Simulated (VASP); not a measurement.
# CaIn15P16 (a cell with a defect) in VASP: single point with r2SCAN

Aim: the single point of CaIn15P16 (a cell with a defect) with r2SCAN.

Everything below comes from runs of VASP 6.6.1. Logs are shortened: lines on timing, memory, paths and dates and some standing lists are left out, and cuts for length are marked.

**1. The cell of the first run**

The cell holds a defect, 32 atoms: a = 10.233 Å, b = 10.233 Å, c = 10.233 Å, α = 109.47°, β = 109.47°, γ = 109.47°.

**2. Single point, r2SCAN**

POSCAR reads:

```
CaIn15P16
1.0
   -5.9082634705      5.9082634705     -5.9082634705
    5.9082634705      5.9082634705      5.9082634705
    5.9082634705     -5.9082634705     -5.9082634705
In Ca P
15 1 16
Direct
    0.0012754319      0.0014628267     -0.0033309081
   -0.0042512087      0.2512371636      0.7502014943
   -0.0041602992      0.4994445428      0.5001169465
    0.0007405032      0.7469056351      0.2516587948
    0.2499476900     -0.0039110895      0.7500421676
    0.2501269007      0.4993687041      0.2460143063
    0.2503485460      0.7508620214      0.0007664112
    0.4990105955     -0.0043882309      0.5003638786
    0.4994542863      0.2509730052      0.2468231296
    0.5047494644      0.5049125920      0.0034017185
    0.5042076470      0.7538670032      0.7551114874
    0.7465273835      0.0016551361      0.2514567476
    0.7498330529      0.2504893933      0.0004059812
    0.7535740535      0.5050370999      0.7551296098
    0.7499534919      0.7505544408      0.5003696168
    0.2497901987      0.2494965405      0.5000987135
   -0.0007026687      0.0001373169      0.7467280337
   -0.0139302785      0.2505266957      0.5007457353
   -0.0006937940      0.4968229643      0.2494861125
    0.0037548294      0.7535077217      0.0037508932
    0.2499620491     -0.0144385815      0.5007300251
    0.2499458875      0.2504011385      0.2363451723
    0.2505871759      0.5016164266     -0.0021110616
    0.2498790080      0.7475887564      0.7512182722
    0.4966793895      0.0001674221      0.2501989733
    0.5006236057      0.2506213850     -0.0020603487
    0.5137965482      0.5141999976      0.7638346193
    0.5007171582      0.7474072583      0.5007593450
    0.7530744266      0.0040364119      0.0031920692
    0.7467836407      0.2503393592      0.7511395518
    0.7477649980      0.5015516297      0.5009116925
    0.7529163236      0.7534503945      0.2538380989
```

INCAR.step1 reads:

```
SYSTEM = CaIn15P16
ALGO = Normal ; EDIFF = 1E-5
ENCUT = 440 ; GGA = PE
GGA_COMPAT = .FALSE. ; ISMEAR = -1
LASPH = .TRUE. ; LCHARG = .FALSE.
LREAL = Auto ; LWAVE = .TRUE.
NBANDS = 164 ; NELECT = 286.0
NELM = 120 ; PREC = Accurate
SIGMA = 0.01
```

INCAR.step2 reads:

```
SYSTEM = CaIn15P16
ALGO = Normal ; EDIFF = 1E-6
ENCUT = 440 ; GGA_COMPAT = .FALSE.
ISIF = 2 ; ISMEAR = -1
ISTART = 1 ; LASPH = .TRUE.
LCHARG = .FALSE. ; LMIXTAU = .TRUE.
LREAL = Auto ; LWAVE = .FALSE.
METAGGA = R2SCAN ; NBANDS = 164
NELECT = 286.0 ; NELM = 120
PREC = Accurate ; SIGMA = 0.01
```

KPOINTS reads:

```
Automatic mesh
0
Gamma
  1 1 1
  0.25 0.25 0.25
```

Potentials or basis: VASP PAW PBE potentials, release 64 (In_d, Ca_sv, P).

Launch:

```console
$ cat potpaw_PBE.64/In_d/POTCAR potpaw_PBE.64/Ca_sv/POTCAR potpaw_PBE.64/P/POTCAR > POTCAR
$ cp INCAR.step1 INCAR
$ mpirun -np 1 vasp_std > vasp.out
$ cp INCAR.step2 INCAR
$ mpirun -np 1 vasp_std > vasp.out
```

OUTCAR:

```text
SYSTEM = CaIn15P16
   EDIFF = 1E-6
   ENCUT = 440
   ISIF = 2
   ISMEAR = -1
   ISTART = 1
   LASPH = .TRUE.
   LREAL = Auto
   METAGGA = R2SCAN
   NELECT = 286.0
   NELM = 120
   PREC = Accurate

 ion  position               nearest neighbor table
   1  0.001  0.001  0.997-  22 2.52  17 2.55  20 2.57  29 2.57
   2  0.996  0.251  0.750-  18 2.52  30 2.55  23 2.57  17 2.57
   3  0.996  0.499  0.500-  18 2.52  31 2.55  19 2.57  24 2.57
   4  0.001  0.747  0.252-  21 2.52  19 2.55  32 2.57  20 2.57
   5  0.250  0.996  0.750-  21 2.52  24 2.55  17 2.57  26 2.57
   6  0.250  0.499  0.246-  22 2.52  23 2.55  19 2.57  28 2.57
[... 24 lines left out ...]
  31  0.748  0.502  0.501-  15 2.54   3 2.55   9 2.57  14 2.57
  32  0.753  0.753  0.254-  15 2.54  10 2.55   4 2.57  12 2.57

  LATTYP: Found a body centered cubic cell.
 ALAT       =    11.8165269410

  Lattice vectors:

 A1 = (  -5.9082634705,   5.9082634705,  -5.9082634705)
 A2 = (   5.9082634705,   5.9082634705,   5.9082634705)
 A3 = (   5.9082634705,  -5.9082634705,  -5.9082634705)

Analysis of symmetry for initial positions (statically):
=====================================================================
 Subroutine PRICEL returns:
 Original cell was already a primitive cell.

 Routine SETGRP: Setting up the symmetry group for a
 body centered cubic supercell.

 Subroutine GETGRP returns: Found  1 space group operations
 (whereof  1 operations were pure point group operations)
 out of a pool of 48 trial point group operations.

The static configuration has the point symmetry C_1 .

Analysis of symmetry for dynamics (positions and initial velocities):
=====================================================================
 Subroutine PRICEL returns:
 Original cell was already a primitive cell.

 Routine SETGRP: Setting up the symmetry group for a
 body centered cubic supercell.

 Subroutine GETGRP returns: Found  1 space group operations
 (whereof  1 operations were pure point group operations)
 out of a pool of 48 trial point group operations.

The dynamic configuration has the point symmetry C_1 .

 Subroutine INISYM returns: Found  1 space group operations
 (whereof  1 operations are pure point group operations),
 and found     1 'primitive' translations

[... 133 lines left out ...]
   NSW    =      0    number of steps for IOM
   IBRION =     -1    ionic relax: 0-MD 1-quasi-New 2-CG
   NFREE  =      0    steps in history (QN), initial steepest desc. (CG)
   ISIF   =      2    stress and relaxation
   ISYM   =      2    0-nonsym 1-usesym 2-fastsym
   POTIM  = 0.5000    time-step for ionic-motion
   TEBEG  =    0.0;   TEEND  =   0.0 temperature during run
   PSTRESS=    0.0 pullay stress
   NELECT =     286.0000    total number of electrons
   NUPDOWN=      -1.0000    fix difference up-down
   EMIN   =  10.00;   EMAX   =-10.00  energy-range for DOS
   EFERMI =   0.00;   METHOD = LEGACY
   ISMEAR =    -1;   SIGMA  =   0.01  broadening in eV -4-tet -1-fermi 0-gaus
   EFERMI_NEDOS =   21; number of points for ismear=-14 and -15
   IALGO  =     38    algorithm
   IMIX   =      4    mixing-type and parameters
     AMIX     =   0.40;   BMIX     =  1.00
     AMIX_MAG =   1.60;   BMIX_MAG =  1.00
  volume/ion in A,a.u.               =      25.78       173.97
  Fermi-wavevector in a.u.,A,eV,Ry     =   1.150051  2.173281 17.995292  1.322617
  Thomas-Fermi vector in A             =   2.286717
   LORBIT       =      0    0 simple, 1 ext, 2 COOP (PROOUT), +10 PAW based schemes
   METAGGA = R2SCAN    functional components
   LHFCALC =     F    Hartree Fock is set to
   AEXX    =    0.0000 exact exchange contribution
   IVDW    =     0    specifies the selected vdW correction
   LEPSILON=     F    determine dielectric tensor
   LRPA    =     F    only Hartree local field effects (RPA)
 non-spin polarized calculation
  energy-cutoff  :      440.00
  volume of cell :      824.97
 maximum number of plane-waves:     17292
 NGX is ok and might be reduce to    70
   NGX = 35   NGY = 35   NGZ = 35

 number of electron     286.0000021 magnetization

 Free energy of the ion-electron system (eV)
  ---------------------------------------------------
  ext. energy  EPLUGINS =         0.00000000
  ---------------------------------------------------
  free energy    TOTEN  =      -495.34725652 eV

  energy without entropy =     -495.34725652  energy(sigma->0) =     -495.34725652

 E-fermi :   4.5985     XC(G=0):  -9.7424

 val. band max:        4.3232731406   @ k =   0.2500   0.2500   0.2500
 cond. band min:       6.7620835488   @ k =   0.2500   0.2500   0.2500
 fundamental gap:      2.4388104081
 Fermi energy:         4.5985106819

 k-point     1 :       0.2500    0.2500    0.2500
  band No.  band energies     occupation
      1     -36.4951      2.00000
      2     -16.7194      2.00000
      3     -16.7183      2.00000
      4     -16.7169      2.00000
      5     -10.1691      2.00000
      6     -10.1658      2.00000
[... 147 lines left out ...]
    154       7.4108      0.00000
    155       7.4113      0.00000
 [bands above 155 left out]

------------------------ aborting loop because EDIFF is reached ----------------------------------------

  FORCE on cell =-STRESS in cart. coord.  units (eV):
  Direction    XX          YY          ZZ          XY          YZ          ZX
  --------------------------------------------------------------------------------------
  -------------------------------------------------------------------------------------
  Total       16.1103052     16.1286661     16.1159142      0.0005674      0.0340834      0.0189225
  in kB       31.2877835     31.3234422     31.2986767      0.0011019      0.0661933      0.0367494
  external PRESSURE =      31.3033008 kB  Pullay stress =       0.0000000 kB

 VOLUME and BASIS-vectors are now :
 -----------------------------------------------------------------------------
  energy-cutoff  :      440.00
  volume of cell :      824.97
      direct lattice vectors                 reciprocal lattice vectors
    -5.908263470  5.908263470 -5.908263470     0.000000000  0.084627235 -0.084627235
     5.908263470  5.908263470  5.908263470     0.084627235  0.084627235  0.000000000
     5.908263470 -5.908263470 -5.908263470     0.084627235  0.000000000 -0.084627235

 POSITION                                       TOTAL-FORCE (eV/Angst)
 -----------------------------------------------------------------------------------
      5.88969     -5.87241     -5.88748         0.020351      0.001612     -0.012985
      0.03362      2.93513     -8.83116        -0.030300      0.020866      0.030852
      0.02199      5.87971     -5.88766        -0.008673     -0.038107     -0.022212
      5.89541      2.93042      2.92167         0.004034      0.031726     -0.023423
      8.83985      2.93047     -0.02305        -0.027275      0.029866      0.018898
      2.92610      2.97470      0.01907        -0.013794     -0.003612     -0.010723
[... 24 lines left out ...]
      1.50482      4.42177     -4.41421         0.001627      0.020209      0.007927
      1.50290      7.40027     -1.49659         0.014138     -0.038165      0.006676
 -----------------------------------------------------------------------------------
    total drift:                               -0.008640      0.000848      0.001764

  FREE ENERGIE OF THE ION-ELECTRON SYSTEM (eV)
  ---------------------------------------------------
  free  energy   TOTEN  =      -495.3472565217 eV

  energy  without entropy=     -495.3472565217  energy(sigma->0) =     -495.34725652
```

OUTCAR.step1:

```text
SYSTEM = CaIn15P16
   EDIFF = 1E-5
   ENCUT = 440
   GGA = PE
   ISMEAR = -1
   LASPH = .TRUE.
[... 450 lines left out ...]
      2.92610      2.97470      0.01907        -0.001983      0.003967     -0.002734
[... 24 lines left out ...]
      1.50482      4.42177     -4.41421         0.004493      0.008509      0.009155
      1.50290      7.40027     -1.49659         0.016868     -0.025316      0.004348
 -----------------------------------------------------------------------------------
    total drift:                               -0.008368      0.000889      0.001721

  FREE ENERGIE OF THE ION-ELECTRON SYSTEM (eV)
  ---------------------------------------------------
  free  energy   TOTEN  =      -127.7050874812 eV

  energy  without entropy=     -127.7050874812  energy(sigma->0) =     -127.70508748
```

OSZICAR.step1:

```text
N       E                     dE             d eps       ncg     rms          rms(c)
DAV:   1     0.313895272873E+04    0.31390E+04   -0.11171E+05   328   0.177E+03
DAV:   2     0.439056343885E+03   -0.26999E+04   -0.26530E+04   328   0.508E+02
DAV:   3    -0.808345118504E+02   -0.51989E+03   -0.48957E+03   376   0.229E+02
DAV:   4    -0.132937402415E+03   -0.52103E+02   -0.51143E+02   400   0.665E+01
DAV:   5    -0.136008522035E+03   -0.30711E+01   -0.30479E+01   520   0.135E+01    0.239E+01
DAV:   6    -0.128091094336E+03    0.79174E+01   -0.19267E+01   424   0.206E+01    0.136E+01
DAV:   7    -0.127723934523E+03    0.36716E+00   -0.94877E+00   496   0.694E+00    0.498E+00
DAV:   8    -0.127686105416E+03    0.37829E-01   -0.14419E+00   424   0.497E+00    0.292E+00
DAV:   9    -0.127695965974E+03   -0.98606E-02   -0.15263E-01   440   0.220E+00    0.118E+00
DAV:  10    -0.127702034527E+03   -0.60686E-02   -0.26920E-02   480   0.101E+00    0.623E-01
DAV:  11    -0.127704964693E+03   -0.29302E-02   -0.88531E-03   448   0.358E-01    0.208E-01
DAV:  12    -0.127704924408E+03    0.40286E-04   -0.22957E-03   512   0.188E-01    0.945E-02
DAV:  13    -0.127705062028E+03   -0.13762E-03   -0.33608E-04   368   0.718E-02    0.264E-02
DAV:  14    -0.127705084516E+03   -0.22488E-04   -0.45057E-05   344   0.310E-02    0.169E-02
DAV:  15    -0.127705087481E+03   -0.29652E-05   -0.81868E-06   208   0.207E-02
   1 F= -.12770509E+03 E0= -.12770509E+03  d E =-.136636E-11
```

Run time: 19 min. Hardware: 1 thread of Intel Xeon 8259CL, shared host; peak memory 0.85 GiB.

Results:

- Free energy: -495.3473 eV
- Largest force: 0.152 eV/Å

Forces on the atoms (eV/Å):
```
In   0.020  0.002 -0.013
In  -0.030  0.021  0.031
In  -0.009 -0.038 -0.022
In   0.004  0.032 -0.023
In  -0.027  0.030  0.019
In  -0.014 -0.004 -0.011
In   0.003 -0.015  0.003
In   0.026 -0.031  0.012
In   0.011 -0.005  0.034
In   0.000  0.005  0.008
In  -0.011  0.001 -0.025
In   0.014  0.031 -0.021
In  -0.002 -0.018 -0.005
In   0.015 -0.001  0.007
In  -0.005 -0.001 -0.004
Ca   0.004 -0.011  0.002
P   -0.001 -0.027  0.002
P    0.089 -0.084  0.087
P   -0.003  0.000  0.017
P   -0.029  0.002  0.009
P   -0.079 -0.070 -0.086
P   -0.090  0.090  0.081
P    0.023 -0.006 -0.003
P    0.022 -0.001 -0.004
P   -0.033  0.000  0.004
P   -0.002  0.002 -0.031
P    0.092  0.083 -0.089
P   -0.011  0.024  0.007
P    0.009 -0.010  0.018
P   -0.004  0.016 -0.019
P    0.002  0.020  0.008
P    0.014 -0.038  0.007
```

Caveat: the k points lie up to 0.75 Å⁻¹ apart; the cell carries a net charge on a neutralising background, which shifts energy and pressure; the cell is charged against a uniform background, so pressure and absolute levels hang on convention; the PAW data sets were made with another functional, which shifts forces and pressure a little; spin-orbit coupling is left out, which moves the levels of the heavy elements.
